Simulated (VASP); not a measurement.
# Si (I4_1/amd) in VASP: a series of runs, part 2 of 2

VASP 6.6.1.

**3. Electric field gradients, LDA (zz strain of -1 %)**

Input file INCAR:

```
PREC = Accurate
ENCUT = 400
EDIFF = 1E-8
ISMEAR = -1
SIGMA = 0.08
LREAL = F
LASPH = T
NELM = 120
ALGO = Normal
ISIF = 2
LWAVE = F
LCHARG = F
LEFG = T
NBANDS = 11
GGA_COMPAT = F
```

Input file KPOINTS:

```
Automatic mesh
0
Gamma
  12 12 12
```

Input file POSCAR:

```
Si
1.0
    0.0000000000      2.7154700000      2.6883153000
    2.7154700000      0.0000000000      2.6883153000
    2.7154700000      2.7154700000      0.0000000000
Si
2
Direct
    0.5000000000      0.5000000000      0.5000000000
    0.7500000000      0.7500000000      0.7500000000
```

Potentials or basis: VASP PAW LDA potentials, release 64 (Si).

The run is started by

```
$ cat potpaw_LDA.64/Si/POTCAR > POTCAR
$ mpirun -np 1 vasp_std > vasp.out
```

OUTCAR:

```text
PREC = Accurate
   ENCUT = 400
   EDIFF = 1E-8
   ISMEAR = -1
   LREAL = F
   LASPH = T
   NELM = 120
   ISIF = 2

 ion  position               nearest neighbor table
   1  0.500  0.500  0.500-   2 2.34   2 2.34   2 2.34   2 2.34
   2  0.750  0.750  0.750-   1 2.34   1 2.34   1 2.34   1 2.34

  LATTYP: Found a body centered tetragonal cell.
 ALAT       =     3.8402545022
 C/A-ratio  =     1.4000714267

  Lattice vectors:

 A1 = (   0.0000000000,  -2.7154700000,  -2.6883153000)
 A2 = (   0.0000000000,   2.7154700000,  -2.6883153000)
[... 551 lines left out ...]
  free  energy   TOTEN  =       -11.9182853324 eV

  energy  without entropy=      -11.9177467375  energy(sigma->0) =      -11.91801603

 Electric field gradients (V/A^2)
---------------------------------------------------------------------
 ion       V_xx      V_yy      V_zz      V_xy      V_xz      V_yz
---------------------------------------------------------------------
   1      -0.051    -0.051     0.101    -0.000    -0.000    -0.000
   2      -0.051    -0.051     0.101    -0.000    -0.000    -0.000
---------------------------------------------------------------------

 Electric field gradients after diagonalization (V/A^2)
 (convention: |V_zz| > |V_xx| > |V_yy|)
----------------------------------------------------------------------
 ion       V_xx      V_yy      V_zz     asymmetry (V_yy - V_xx)/ V_zz
----------------------------------------------------------------------
   1      -0.051    -0.051     0.101       0.002
   2      -0.051    -0.051     0.101       0.002
----------------------------------------------------------------------

           NMR quadrupolar parameters

 Cq : quadrupolar parameter    Cq=e*Q*V_zz/h
 eta: asymmetry parameters     (V_yy - V_xx)/ V_zz
 Q  : nuclear electric quadrupole moment in mb (millibarn)
----------------------------------------------------------------------
 ion       Cq(MHz)       eta       Q (mb)
----------------------------------------------------------------------
   1       0.000       0.002       1.000
   2       0.000       0.002       1.000
----------------------------------------------------------------------
```

stdout:

```text
POSCAR found type information on POSCAR Si
 POSCAR found :  1 types and       2 ions
 scaLAPACK will be used
 LDA part: xc-table for (Slater(with rela. corr.)+CA(PZ))
 , standard interpolation
 POSCAR, INCAR and KPOINTS ok, starting setup
 FFT: planning ... GRIDC
 FFT: planning ... GRID_SOFT
 FFT: planning ... GRID
 WAVECAR not read
 entering main loop
ion   1

ion   2
```

Wall time 36 s (1 thread of Intel Xeon 8481C, shared host); peak memory 0.16 GiB.

Results:

```
Free energy                             : -11.9183 eV
Pressure                                : -0.5 GPa
Band gap on the k mesh                  : 0.35 eV (least direct gap 2.46 eV)
Largest electric field gradient by atom : Si +0.10 V/Å²
```

Caveat: the cell differs from its parent crystal (zz strain of -1 %); without QUAD_EFG the Cq values of the log hold for a quadrupole moment of 1 mb, not for the nuclei. A k mesh can miss the band edges.

**4. Electric field gradients, LDA (zz strain of +2 %)**

Input file INCAR:

```
ALGO     = Normal         # electronic algorithm
EDIFF    = 1E-8           # SCF threshold, eV
ENCUT    = 400            # plane-wave cutoff, eV
GGA_COMPAT= F            
ISIF     = 2              # what is computed and relaxed
ISMEAR   = -1             # smearing method
LASPH    = T              # aspherical terms in the spheres
LCHARG   = F              # write CHGCAR
LEFG     = T            
LREAL    = F              # projectors in reciprocal space
LWAVE    = F              # write WAVECAR
NBANDS   = 11             # bands
NELM     = 120            # most SCF steps
PREC     = Accurate       # precision mode
SIGMA    = 0.08           # smearing width, eV
```

Input file KPOINTS:

```
k-points
0
Gamma
  12 12 12
```

Input file POSCAR:

```
Si
1.0
    0.0000000000      2.7154700000      2.7697794000
    2.7154700000      0.0000000000      2.7697794000
    2.7154700000      2.7154700000      0.0000000000
Si
2
Direct
    0.5000000000      0.5000000000      0.5000000000
    0.7500000000      0.7500000000      0.7500000000
```

Potentials or basis: VASP PAW LDA potentials, release 64 (Si).

The run is started by

```
$ cat potpaw_LDA.64/Si/POTCAR > POTCAR
$ mpirun -np 1 vasp_std > vasp.out
```

OUTCAR:

```text
EDIFF = 1E-8
   ENCUT = 400
   ISIF = 2
   ISMEAR = -1
   LASPH = T
   LREAL = F
   NELM = 120
   PREC = Accurate

 ion  position               nearest neighbor table
   1  0.500  0.500  0.500-   2 2.37   2 2.37   2 2.37   2 2.37
   2  0.750  0.750  0.750-   1 2.37   1 2.37   1 2.37   1 2.37

  LATTYP: Found a body centered tetragonal cell.
 ALAT       =     3.8402545022
 C/A-ratio  =     1.4424978336

  Lattice vectors:

 A1 = (  -2.7154700000,   0.0000000000,   2.7697794000)
 A2 = (   2.7154700000,   0.0000000000,   2.7697794000)
 A3 = (   0.0000000000,   2.7154700000,  -2.7697794000)

Analysis of symmetry for initial positions (statically):
=====================================================================
 Subroutine PRICEL returns:
 Original cell was already a primitive cell.

 Routine SETGRP: Setting up the symmetry group for a
 body centered tetragonal supercell.

[... 526 lines left out ...]
  volume of cell :       40.85
      direct lattice vectors                 reciprocal lattice vectors
     0.000000000  2.715470000  2.769779400    -0.184130187  0.184130187  0.180519792
     2.715470000  0.000000000  2.769779400     0.184130187 -0.184130187  0.180519792
     2.715470000  2.715470000  0.000000000     0.184130187  0.184130187 -0.180519792

 POSITION                                       TOTAL-FORCE (eV/Angst)
 -----------------------------------------------------------------------------------
      2.71547      2.71547      2.76978        -0.000000      0.000000      0.000000
      4.07320      4.07320      4.15467         0.000000     -0.000000     -0.000000
 -----------------------------------------------------------------------------------
    total drift:                               -0.000000      0.000000     -0.000000

  FREE ENERGIE OF THE ION-ELECTRON SYSTEM (eV)
  ---------------------------------------------------
  free  energy   TOTEN  =       -11.9018082797 eV

  energy  without entropy=      -11.9013238125  energy(sigma->0) =      -11.90156605

 Electric field gradients (V/A^2)
---------------------------------------------------------------------
 ion       V_xx      V_yy      V_zz      V_xy      V_xz      V_yz
---------------------------------------------------------------------
   1       0.066     0.066    -0.133    -0.000    -0.000    -0.000
   2       0.066     0.066    -0.133    -0.000    -0.000    -0.000
---------------------------------------------------------------------

 Electric field gradients after diagonalization (V/A^2)
 (convention: |V_zz| > |V_xx| > |V_yy|)
----------------------------------------------------------------------
 ion       V_xx      V_yy      V_zz     asymmetry (V_yy - V_xx)/ V_zz
----------------------------------------------------------------------
   1       0.067     0.066    -0.133       0.002
   2       0.067     0.066    -0.133       0.002
----------------------------------------------------------------------

           NMR quadrupolar parameters

 Cq : quadrupolar parameter    Cq=e*Q*V_zz/h
 eta: asymmetry parameters     (V_yy - V_xx)/ V_zz
 Q  : nuclear electric quadrupole moment in mb (millibarn)
----------------------------------------------------------------------
 ion       Cq(MHz)       eta       Q (mb)
----------------------------------------------------------------------
   1      -0.000       0.002       1.000
   2      -0.000       0.002       1.000
----------------------------------------------------------------------
```

stdout:

```text
POSCAR found type information on POSCAR Si
 POSCAR found :  1 types and       2 ions
 scaLAPACK will be used
 LDA part: xc-table for (Slater(with rela. corr.)+CA(PZ))
 , standard interpolation
 POSCAR, INCAR and KPOINTS ok, starting setup
 FFT: planning ... GRIDC
 FFT: planning ... GRID_SOFT
 FFT: planning ... GRID
 WAVECAR not read
 entering main loop
ion   1

ion   2
```

It took 36 s on 1 thread of Intel Xeon 8481C, shared host; peak memory 0.16 GiB.

What came out:

```yaml
Free_energy: -11.9018 eV
Pressure: -3.2 GPa
Band_gap_on_the_k_mesh: 0.40 eV (least direct gap 2.43 eV)
Largest_electric_field_gradient_by_atom: Si -0.13 V/Å²
```

Caveat: the cell differs from its parent crystal (zz strain of +2 %); the cell stands under tension; without QUAD_EFG the Cq values of the log hold for a quadrupole moment of 1 mb, not for the nuclei.

**5. Overview**

| cell | gap on the mesh (eV) | pressure (GPa) |
| --- | --- | --- |
| a = 3.860, b = 3.860, c = 3.840 Å, angles 60.2, 60.2, 59.7°, 2 atoms | 0.43 | -2.3 |
| a = 3.821, b = 3.821, c = 3.840 Å, angles 59.8, 59.8, 60.3°, 2 atoms | 0.35 | -0.5 |
| a = 3.879, b = 3.879, c = 3.840 Å, angles 60.3, 60.3, 59.3°, 2 atoms | 0.40 | -3.2 |

Alike in all rows: task electric field gradients; level LDA; potentials or basis VASP PAW LDA potentials, release 64 (Si); no spin polarisation; k mesh 12 × 12 × 12; cutoff (eV) 400; smearing fermi-dirac 0.08 eV.

Caveats: the cell stands under tension (at least some runs).

Total energies depend on the potentials used, so only differences within one code and one set of settings carry meaning.
